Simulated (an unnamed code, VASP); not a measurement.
Si in VASP and in the unnamed code

The input INCAR:

```
SYSTEM = Si
PREC = Accurate ; ENCUT = 520
EDIFF = 1E-6 ; ISMEAR = 0
SIGMA = 0.05 ; LREAL = .False.
LASPH = .True. ; NELM = 100
ALGO = Normal ; ISIF = 2
LWAVE = .False. ; LCHARG = .False.
NBANDS = 16
```

The input KPOINTS:

```
regular mesh
0
Gamma
  10 10 6
  0 0 0
```

Contents of POSCAR:

```
Si
1.0
    0.0000000000     -2.7007989451     -2.7007989451
    0.0000000000      2.7007989451     -2.7007989451
    5.4015978902      0.0000000000      0.0000000000
Si
4
Direct
    0.5149845822      0.4952851495      0.0000000000
   -0.0149845822      0.0047148505      0.5000000000
   -0.0149845822      0.4952851495      0.2500000000
    0.5149845822      0.0047148505      0.7500000000
```

Input for the unnamed code:

```yaml
crystal:
  lattice:
    - [0.0, -2.7007989451, -2.7007989451]
    - [0.0, 2.7007989451, -2.7007989451]
    - [5.4015978902, 0.0, 0.0]
  atoms:
    - { symbol: Si, position: [0.5149845822, 0.4952851495, 0.0] }
    - { symbol: Si, position: [-0.0149845822, 0.0047148505, 0.5] }
    - { symbol: Si, position: [-0.0149845822, 0.4952851495, 0.25] }
    - { symbol: Si, position: [0.5149845822, 0.0047148505, 0.75] }
basis:
  ecutwfc: 420
kpoints:
  mp_grid: { grid: [10, 10, 6] }
hamiltonian:
  xc: lda
  pseudopotentials: { kind: paw, paw: { folder: soft_1 } }
scf:
  occupations: { method: gaussian, width: 0.05 }
output:
  forces: true
  stress: true
  eigenvalues: true
```

Change from the starting cell: mode 4 frozen in at +0.000 Å and mode 9 at -0.060 Å (largest displacements).

Alike in both runs: task single point; functional LDA; k mesh 10 × 10 × 6; occupations gaussian, width 0.05 eV; no spin polarisation.

```csv
,VASP,unnamed code
version,VASP 6.6.1,unnamed code
potentials or method,"VASP PAW LDA potentials, release 64 (Si), cutoff 520 eV","scalar-relativistic, plane waves, PAW"
valence electrons in the cell,16,16
```

|  | VASP | unnamed code | unnamed code less VASP |
| --- | --- | --- | --- |
| gap on the k mesh at the Fermi level (eV) | 0.36 | 0.36 | +0.003 |
| least direct gap on the mesh (eV) | 0.43 | 0.43 | +0.003 |
| pressure (GPa) | 0.8 | 0.8 | -0.05 |
| traceless stress, the component that is largest in VASP (GPa) | 0.47 | 0.47 | +0.002 |
| rms of the force components (eV/Å) | 0.774 | 0.774 | -0.0008 |

LDA's correlation is that of Perdew and Zunger in VASP and of Perdew and Wang (1992) in the unnamed code. Atom by atom the forces differ by 0.001 eV/Å (rms over components).

How long it took:

|  | VASP | unnamed code |
| --- | --- | --- |
| wall time | not given | 29 s |
| run on | 1 core | 1 thread |
| processor | Intel Xeon Platinum 8259CL (Skylake/Cascade Lake) | Arm Neoverse N1 |
| launch command | `mpirun -np 1 vasp_std > vasp.out` | `dft run input.yaml --threads 1 --pin off --max-ram 2048MiB --backend cpu --events-out ev --progress --plain --runs-dir out` |

Each time is that of a single run on a shared host, so it is rough. A run may also have computed things that aren't shown. The unnamed code was a development build. These times show the scale of the cost.
